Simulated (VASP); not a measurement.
# Te2W in VASP: a series of runs

Te2W is run at these levels: PBE+D3(BJ); tasks: single point.

Program: VASP 6.6.1. These are calculated values, not measurements. Logs are shortened: lines on timing, memory, paths and dates and some standing lists are left out, and cuts for length are marked.

### 1 The cell of the first run

The cell holds a slab with vacuum, 3 atoms: a = 3.627 Å, b = 3.627 Å, c = 32.000 Å, α = 90.00°, β = 90.00°, γ = 120.00°.

### 2 Single point, PBE+D3(BJ)

Input file INCAR:

```
PREC = Accurate
ENCUT = 400
EDIFF = 1E-6
ISMEAR = 0
SIGMA = 0.02
LREAL = F
LASPH = T
NELM = 120
ALGO = Normal
ISIF = 2
LWAVE = F
LCHARG = T
LDIPOL = T
IDIPOL = 3
DIPOL = 0.5 0.5 0.500
GGA = PE
IVDW = 12
LELF = T
LVHAR = T
LVACPOTAV = T
NBANDS = 20
GGA_COMPAT = F
NELMDL = -8
```

Input file KPOINTS:

```
regular mesh
0
Gamma
  9 9 1
```

Input file POSCAR:

```
Te2W
1.0
    3.6270000000      0.0000000000      0.0000000000
   -1.8135000000      3.1410741395      0.0000000000
    0.0000000000      0.0000000000     32.0000000000
W Te
1 2
Direct
    0.0000000000      0.0000000000      0.5000000000
    0.3333333333      0.6666666667      0.5607031250
    0.3333333333      0.6666666667      0.4392968750
```

Potentials or basis: VASP PAW PBE potentials, release 64 (W_sv, Te).

On the command line:

```sh
> cat potpaw_PBE.64/W_sv/POTCAR potpaw_PBE.64/Te/POTCAR > POTCAR
> mpirun -np 1 vasp_std > vasp.out
```

OUTCAR:

```text
PREC = Accurate
   ENCUT = 400
   EDIFF = 1E-6
   ISMEAR = 0
   LREAL = F
   LASPH = T
   NELM = 120
   ISIF = 2
   GGA = PE
   IVDW = 12
   NELMDL = -8
 IVDW          = 12

 ion  position               nearest neighbor table
   1  0.000  0.000  0.500-   2 2.86   3 2.86   2 2.86   3 2.86   2 2.86   3 2.86
   2  0.333  0.667  0.561-   1 2.86   1 2.86   1 2.86
   3  0.333  0.667  0.439-   1 2.86   1 2.86   1 2.86

  LATTYP: Found a hexagonal cell.
 ALAT       =     3.6270000000
 C/A-ratio  =     8.8227185001

  Lattice vectors:

 A1 = (   3.6270000000,   0.0000000000,   0.0000000000)
 A2 = (  -1.8135000000,   3.1410741395,   0.0000000000)
 A3 = (   0.0000000000,   0.0000000000,  32.0000000000)

Analysis of symmetry for initial positions (statically):
=====================================================================
 Subroutine PRICEL returns:
 Original cell was already a primitive cell.

 Routine SETGRP: Setting up the symmetry group for a
 hexagonal supercell.

 Subroutine GETGRP returns: Found 12 space group operations
 (whereof 12 operations were pure point group operations)
 out of a pool of 24 trial point group operations.

The static configuration has the point symmetry D_3h.

Analysis of symmetry for dynamics (positions and initial velocities):
=====================================================================
 Subroutine PRICEL returns:
 Original cell was already a primitive cell.

 Routine SETGRP: Setting up the symmetry group for a
 hexagonal supercell.

 Subroutine GETGRP returns: Found 12 space group operations
 (whereof 12 operations were pure point group operations)
 out of a pool of 24 trial point group operations.

The dynamic configuration has the point symmetry D_3h.

 Subroutine INISYM returns: Found 12 space group operations
 (whereof 12 operations are pure point group operations),
 and found     1 'primitive' translations

----------------------------------------------------------------------------------------

                                     Primitive cell

  volume of cell :     364.5656

  direct lattice vectors                    reciprocal lattice vectors
     3.627000000  0.000000000  0.000000000     0.275709953  0.159181216  0.000000000
    -1.813500000  3.141074140  0.000000000     0.000000000  0.318362431  0.000000000
     0.000000000  0.000000000 32.000000000     0.000000000  0.000000000  0.031250000

  length of vectors
     3.627000000  3.627000000 32.000000000     0.318362431  0.318362431  0.031250000

  position of ions in fractional coordinates (direct lattice)
     0.000000000  0.000000000  0.500000000
     0.333333333  0.666666667  0.560703125
     0.333333333  0.666666667  0.439296875

  ion indices of the primitive-cell ions
   primitive index   ion index
                 1           1
                 2           2
                 3           3

----------------------------------------------------------------------------------------

 KPOINTS: regular mesh

Automatic generation of k-mesh.
 Grid dimensions read from file:
 generate k-points for:    9    9    1

 Generating k-lattice:

  Cartesian coordinates                     Fractional coordinates (reciprocal lattice)
     0.030634439  0.017686802  0.000000000     0.111111111  0.000000000  0.000000000
     0.000000000  0.035373603  0.000000000     0.000000000  0.111111111  0.000000000
     0.000000000  0.000000000  0.031250000     0.000000000  0.000000000  1.000000000

  Length of vectors
     0.035373603  0.035373603  0.031250000

  Shift w.r.t. Gamma in fractional coordinates (k-lattice)
     0.000000000  0.000000000  0.000000000

 Subroutine IBZKPT returns following result:
 ===========================================

 Found     12 irreducible k-points:

 Following reciprocal coordinates:
            Coordinates               Weight
  0.000000  0.000000  0.000000      1.000000
  0.111111 -0.000000  0.000000      6.000000
  0.222222 -0.000000  0.000000      6.000000
  0.333333 -0.000000  0.000000      6.000000
  0.444444 -0.000000  0.000000      6.000000
  0.111111  0.111111  0.000000      6.000000
  0.222222  0.111111  0.000000     12.000000
  0.333333  0.111111  0.000000     12.000000
  0.444444  0.111111  0.000000      6.000000
  0.222222  0.222222  0.000000      6.000000
  0.333333  0.222222  0.000000     12.000000
  0.333333  0.333333  0.000000      2.000000
   k-points           NKPTS =     12   k-points in BZ     NKDIM =     12   number of bands    NBANDS=     20
   number of dos      NEDOS =    301   number of ions     NIONS =      3
   total plane-waves  NPLWV = 120960
   dimension x,y,z NGX =    24 NGY =   24 NGZ =  210
   dimension x,y,z NGXF=    48 NGYF=   48 NGZF=  420
   ions per type =               1   2
   NGX,Y,Z   is equivalent  to a cutoff of  11.00, 11.00, 10.91 a.u.
   NGXF,Y,Z  is equivalent  to a cutoff of  22.00, 22.00, 21.82 a.u.
 SYSTEM =  unknown system
   PREC   = accura    normal or accurate (medium, high low for compatibility)
   ISTART =      0    job   : 0-new  1-cont  2-samecut
   ICHARG =      2    charge: 1-file 2-atom 10-const
   ISPIN  =      1    spin polarized calculation?
   LNONCOLLINEAR =      F non collinear calculations
   LSORBIT =      F    spin-orbit coupling
   LASPH  =      T    aspherical Exc in radial PAW
   ENCUT  =  400.0 eV  29.40 Ry    5.42 a.u.   5.91  5.91 52.18*2*pi/ulx,y,z
   NELM   =    120;   NELMIN=  2; NELMDL= -8     # of ELM steps
   EDIFF  = 0.1E-05   stopping-criterion for ELM
   LREAL  =      F    real-space projection
   EDIFFG = 0.1E-04   stopping-criterion for IOM
   NSW    =      0    number of steps for IOM
   IBRION =     -1    ionic relax: 0-MD 1-quasi-New 2-CG
   NFREE  =      0    steps in history (QN), initial steepest desc. (CG)
   ISIF   =      2    stress and relaxation
   ISYM   =      2    0-nonsym 1-usesym 2-fastsym
   POTIM  = 0.5000    time-step for ionic-motion
   TEBEG  =    0.0;   TEEND  =   0.0 temperature during run
   PSTRESS=    0.0 pullay stress
   NELECT =      26.0000    total number of electrons
   NUPDOWN=      -1.0000    fix difference up-down
   EMIN   =  10.00;   EMAX   =-10.00  energy-range for DOS
   EFERMI =   0.00;   METHOD = LEGACY
   ISMEAR =     0;   SIGMA  =   0.02  broadening in eV -4-tet -1-fermi 0-gaus
   EFERMI_NEDOS =   21; number of points for ismear=-14 and -15
   IALGO  =     38    algorithm
   IMIX   =      4    mixing-type and parameters
     AMIX     =   0.40;   BMIX     =  1.00
     AMIX_MAG =   1.60;   BMIX_MAG =  1.00
  volume/ion in A,a.u.               =     121.52       820.07
  Fermi-wavevector in a.u.,A,eV,Ry     =   0.678902  1.282940  6.271041  0.460909
  Thomas-Fermi vector in A             =   1.756943
   LORBIT       =      0    0 simple, 1 ext, 2 COOP (PROOUT), +10 PAW based schemes
   GGA     = PE    functional components
   LHFCALC =     F    Hartree Fock is set to
   AEXX    =    0.0000 exact exchange contribution
   IVDW    =    12    specifies the selected vdW correction
   LEPSILON=     F    determine dielectric tensor
   LRPA    =     F    only Hartree local field effects (RPA)
 non-spin polarized calculation
 Gauss-broadening in eV      SIGMA  =   0.02
  energy-cutoff  :      400.00
  volume of cell :      364.57
 maximum number of plane-waves:      6658
 NGX is ok and might be reduce to    24
   NGX = 11   NGY = 11   NGZ =105

 dipolmoment           0.000000      0.000000      0.000000 electrons x Angstroem

 number of electron      25.9999995 magnetization

 dipolmoment           0.000000      0.000000     -0.000000 electrons x Angstroem

 Free energy of the ion-electron system (eV)
  ---------------------------------------------------
  ext. energy  EPLUGINS =         0.00000000
  ---------------------------------------------------
  free energy    TOTEN  =       -19.11556354 eV

  energy without entropy =      -19.11556354  energy(sigma->0) =      -19.11556354

 E-fermi :  -1.8577     XC(G=0):  -2.6637

 val. band max:       -1.9504716263   @ k =   0.3333   0.3333   0.0000
 cond. band min:      -0.8673660888   @ k =   0.2222   0.1111   0.0000
 fundamental gap:      1.0831055374
 Fermi energy:        -1.8577398464

 k-point     1 :       0.0000    0.0000    0.0000
  band No.  band energies     occupation
      1     -76.2102      2.00000
      2     -40.3519      2.00000
      3     -40.3115      2.00000
      4     -40.3115      2.00000
      5     -14.4458      2.00000
      6     -13.6353      2.00000
[... 12 lines left out ...]
     19       2.1600      0.00000
     20       2.5768      0.00000

 k-point     2 :       0.1111   -0.0000    0.0000
  band No.  band energies     occupation
      1     -76.2100      2.00000
      2     -40.3505      2.00000
      3     -40.3196      2.00000
      4     -40.3135      2.00000
      5     -14.2883      2.00000
      6     -13.5226      2.00000
[... 12 lines left out ...]
     19       2.3635      0.00000
     20       2.7821      0.00000

 k-point     3 :       0.2222   -0.0000    0.0000
  band No.  band energies     occupation
      1     -76.2094      2.00000
      2     -40.3469      2.00000
      3     -40.3400      2.00000
      4     -40.3185      2.00000
      5     -13.8441      2.00000
      6     -13.2077      2.00000
[... 12 lines left out ...]
     19       2.9251      0.00000
     20       3.3148      0.00000

 k-point     4 :       0.3333   -0.0000    0.0000
  band No.  band energies     occupation
      1     -76.2087      2.00000
      2     -40.3631      2.00000
      3     -40.3427      2.00000
      4     -40.3242      2.00000
      5     -13.2198      2.00000
      6     -12.7778      2.00000
[... 12 lines left out ...]
     19       3.2816      0.00000
     20       3.6742      0.00000

 k-point     5 :       0.4444   -0.0000    0.0000
  band No.  band energies     occupation
      1     -76.2082      2.00000
      2     -40.3781      2.00000
      3     -40.3401      2.00000
      4     -40.3280      2.00000
      5     -12.6887      2.00000
      6     -12.4326      2.00000
[... 12 lines left out ...]
     19       3.4925      0.00000
     20       3.6189      0.00000

 k-point     6 :       0.1111    0.1111    0.0000
  band No.  band energies     occupation
      1     -76.2096      2.00000
      2     -40.3480      2.00000
      3     -40.3331      2.00000
      4     -40.3177      2.00000
      5     -13.9869      2.00000
      6     -13.3082      2.00000
[... 12 lines left out ...]
     19       2.7502      0.00000
     20       3.1587      0.00000

 k-point     7 :       0.2222    0.1111    0.0000
  band No.  band energies     occupation
      1     -76.2089      2.00000
      2     -40.3532      2.00000
      3     -40.3441      2.00000
      4     -40.3247      2.00000
      5     -13.4463      2.00000
      6     -12.9303      2.00000
[... 12 lines left out ...]
     19       3.4581      0.00000
     20       3.4664      0.00000

 k-point     8 :       0.3333    0.1111    0.0000
  band No.  band energies     occupation
      1     -76.2083      2.00000
      2     -40.3708      2.00000
      3     -40.3407      2.00000
      4     -40.3310      2.00000
      5     -12.8413      2.00000
      6     -12.5246      2.00000
[... 12 lines left out ...]
     19       3.7036      0.00000
     20       4.1117      0.00000

 k-point     9 :       0.4444    0.1111    0.0000
  band No.  band energies     occupation
      1     -76.2081      2.00000
      2     -40.3777      2.00000
      3     -40.3393      2.00000
      4     -40.3335      2.00000
      5     -12.5436      2.00000
      6     -12.3356      2.00000
[... 12 lines left out ...]
     19       4.1209      0.00000
     20       4.1913      0.00000

 k-point    10 :       0.2222    0.2222    0.0000
  band No.  band energies     occupation
      1     -76.2084      2.00000
      2     -40.3646      2.00000
      3     -40.3409      2.00000
      4     -40.3355      2.00000
      5     -12.9058      2.00000
      6     -12.5623      2.00000
[... 12 lines left out ...]
     19       3.7632      0.00000
     20       4.1816      0.00000

 k-point    11 :       0.3333    0.2222    0.0000
  band No.  band energies     occupation
      1     -76.2080      2.00000
      2     -40.3700      2.00000
      3     -40.3445      2.00000
      4     -40.3389      2.00000
      5     -12.4719      2.00000
      6     -12.2781      2.00000
[... 12 lines left out ...]
     19       3.5226      0.00000
     20       4.5194      0.00000

 k-point    12 :       0.3333    0.3333    0.0000
  band No.  band energies     occupation
      1     -76.2079      2.00000
      2     -40.3625      2.00000
      3     -40.3570      2.00000
      4     -40.3382      2.00000
      5     -12.3156      2.00000
      6     -12.1733      2.00000
[... 12 lines left out ...]
     19       2.7155      0.00000
     20       4.7030      0.00000

------------------------ aborting loop because EDIFF is reached ----------------------------------------

 Edisp (eV)   -1.06096

 E8    (eV) :    -0.5298

  FORCE on cell =-STRESS in cart. coord.  units (eV):
  Direction    XX          YY          ZZ          XY          YZ          ZX
  --------------------------------------------------------------------------------------
  -------------------------------------------------------------------------------------
  Total      -4.79608    -4.79608    -7.38728    -0.00000     0.00000     0.00000
  in kB     -21.07761   -21.07761   -32.46528    -0.00000     0.00000     0.00000
  external pressure =      -24.87 kB  Pullay stress =        0.00 kB

 VOLUME and BASIS-vectors are now :
 -----------------------------------------------------------------------------
  energy-cutoff  :      400.00
  volume of cell :      364.57
      direct lattice vectors                 reciprocal lattice vectors
     3.627000000  0.000000000  0.000000000     0.275709953  0.159181216  0.000000000
    -1.813500000  3.141074140  0.000000000     0.000000000  0.318362431  0.000000000
     0.000000000  0.000000000 32.000000000     0.000000000  0.000000000  0.031250000

 POSITION                                       TOTAL-FORCE (eV/Angst)
 -----------------------------------------------------------------------------------
      0.00000      0.00000     16.00000        -0.000000      0.000000      0.000000
     -0.00000      2.09405     17.94250         0.000000     -0.000000     -1.896324
     -0.00000      2.09405     14.05750         0.000000     -0.000000      1.896324
 -----------------------------------------------------------------------------------
    total drift:                                0.000000     -0.000000     -0.000000

  FREE ENERGIE OF THE ION-ELECTRON SYSTEM (eV)
  ---------------------------------------------------
  free  energy   TOTEN  =       -20.1765230188 eV

  energy  without entropy=      -20.1765230188  energy(sigma->0) =      -20.17652302

 vacuum level on the upper side and lower side of the slab         2.582         2.582
```

Wall time 1.9 min (1 thread of Intel Xeon 8481C, shared host); peak memory 0.35 GiB.

Results:

```
Free energy                : -20.1765 eV
Largest force              : 1.896 eV/Å
Band gap on the k mesh     : 1.08 eV (least direct gap 1.09 eV)
Dispersion energy per atom : -0.354 eV
```

Forces on the atoms (eV/Å):
```
W    0.000  0.000  0.000
Te   0.000  0.000 -1.896
Te   0.000  0.000  1.896
```

Levels at points of the mesh, in eV from the valence-band top:
```
           k point  band 9  band 10  band 11  band 12  band 13  band 14  band 15  band 16  band 17  band 18
(0.00, 0.00, 0.00)   -1.44    -1.44    -0.72    -0.72    -0.65     2.65     2.65     2.76     2.76     3.54
```

Caveat: spin-orbit coupling is left out, which moves the levels of the heavy elements.

### 3 Single point, PBE+D3(BJ)

This run uses another cell than the first one.

Input file INCAR:

```
ALGO = Normal ; DIPOL = 0.5 0.5 0.500
EDIFF = 1E-6 ; ENCUT = 400
GGA = PE ; GGA_COMPAT = F
IDIPOL = 3 ; ISIF = 2
ISMEAR = 0 ; IVDW = 12
LASPH = T ; LCHARG = T
LDIPOL = T ; LELF = T
LREAL = F ; LVACPOTAV = T
LVHAR = T ; LWAVE = F
NBANDS = 20 ; NELM = 120
NELMDL = -8 ; PREC = Accurate
SIGMA = 0.02
```

Input file KPOINTS:

```
k-points
0
Gamma
  9 9 1
```

Input file POSCAR:

```
Te2W
1.0
    3.5100000000      0.0000000000      0.0000000000
   -1.7550000000      3.0397491673      0.0000000000
    0.0000000000      0.0000000000     32.0000000000
W Te
1 2
Direct
    0.0000000000      0.0000000000      0.5000000000
    0.3333333333      0.6666666667      0.5582343750
    0.3333333333      0.6666666667      0.4417656250
```

Potentials or basis: VASP PAW PBE potentials, release 64 (W_sv, Te).

On the command line:

```sh
> cat potpaw_PBE.64/W_sv/POTCAR potpaw_PBE.64/Te/POTCAR > POTCAR
> mpirun -np 1 vasp_std > vasp.out
```

Wall time 1.8 min (1 thread of Intel Xeon 8481C, shared host); peak memory 0.35 GiB.

Results (log left out):

* Free energy: -20.5648 eV
* Largest force: 0.534 eV/Å
* Band gap on the k mesh: 1.26 eV
* Dispersion energy per atom: -0.385 eV

Forces in eV/Å, atoms in the order of the input:
```
W    0.000  0.000  0.000
Te   0.000  0.000 -0.534
Te   0.000  0.000  0.534
```

Levels at points of the mesh, in eV from the valence-band top:
```csv
k point,band 10,band 11,band 12,band 13,band 14,band 15,band 16,band 17
"(0.00, 0.00, 0.00)",-1.63,-0.75,-0.75,-0.72,3.14,3.14,3.35,3.35
```

Caveat: spin-orbit coupling is left out, which moves the levels of the heavy elements.

### 4 Single point, PBE+D3(BJ)

This run uses another cell than the first one.

Input file INCAR:

```
SYSTEM = Te2W
PREC = Accurate
ENCUT = 400
EDIFF = 1E-6
ISMEAR = 0
SIGMA = 0.02
LREAL = .FALSE.
LASPH = .TRUE.
NELM = 120
ALGO = Normal
ISIF = 2
LWAVE = .FALSE.
LCHARG = .FALSE.
LDIPOL = .TRUE.
IDIPOL = 3
DIPOL = 0.5 0.5 0.500
GGA = PE
IVDW = 12
NBANDS = 20
GGA_COMPAT = .FALSE.
NELMDL = -8
```

Input file KPOINTS:

```
regular mesh
0
G
  9 9 1
  0 0 0
```

Input file POSCAR:

```
Te2W
1.0
    3.3340000000      0.0000000000      0.0000000000
   -1.6670000000      2.8873286962      0.0000000000
    0.0000000000      0.0000000000     32.0000000000
W Te
1 2
Direct
    0.0000000000      0.0000000000      0.5000000000
    0.3333333333      0.6666666667      0.5582343750
    0.3333333333      0.6666666667      0.4417656250
```

On the command line:

```sh
> cat potpaw_PBE.64/W_sv/POTCAR potpaw_PBE.64/Te/POTCAR > POTCAR
> mpirun -np 1 vasp_std > vasp.out
```

Run time: 2.6 min. Hardware: 1 thread of Intel Xeon 8481C, shared host; peak memory 0.35 GiB.

The run converged. Its results:

```
Free energy                : -20.3608 eV
Largest force              : 0.560 eV/Å
Band gap on the k mesh     : 1.24 eV (least direct gap 1.67 eV)
Dispersion energy per atom : -0.428 eV
```

Forces on the atoms (eV/Å):
```
W    0.000  0.000  0.000
Te   0.000  0.000  0.560
Te   0.000  0.000 -0.560
```

Levels at points of the mesh, in eV from the valence-band top:
| k point | band 9 | band 10 | band 11 | band 12 | band 13 | band 14 | band 15 | band 16 | band 17 | band 18 |
| --- | --- | --- | --- | --- | --- | --- | --- | --- | --- | --- |
| (0.00, 0.00, 0.00) | -1.51 | -1.51 | -1.17 | -0.49 | -0.49 | 3.78 | 3.87 | 3.87 | 4.02 | 4.14 |

Caveat: spin-orbit coupling is left out, which moves the levels of the heavy elements.

### 5 Summary

```tsv
cell	gap on the mesh (eV)	largest force (eV/Å)
a = 3.627, b = 3.627, c = 32.000 Å, angles 90.0, 90.0, 120.0°, 3 atoms, atomic positions A	1.08	1.90
a = 3.510, b = 3.510, c = 32.000 Å, angles 90.0, 90.0, 120.0°, 3 atoms, atomic positions B	1.26	0.53
a = 3.334, b = 3.334, c = 32.000 Å, angles 90.0, 90.0, 120.0°, 3 atoms, atomic positions B	1.24	0.56
```

Alike in all rows: task single point; level PBE+D3(BJ); potentials or basis VASP PAW PBE potentials, release 64 (W_sv, Te); no spin polarisation; k mesh 9 × 9 × 1; cutoff (eV) 400; smearing gaussian 0.02 eV.

Caveats: spin-orbit coupling is left out, which moves the levels of the heavy elements.

Total energies depend on the potentials used, so only differences within one code and one set of settings carry meaning.
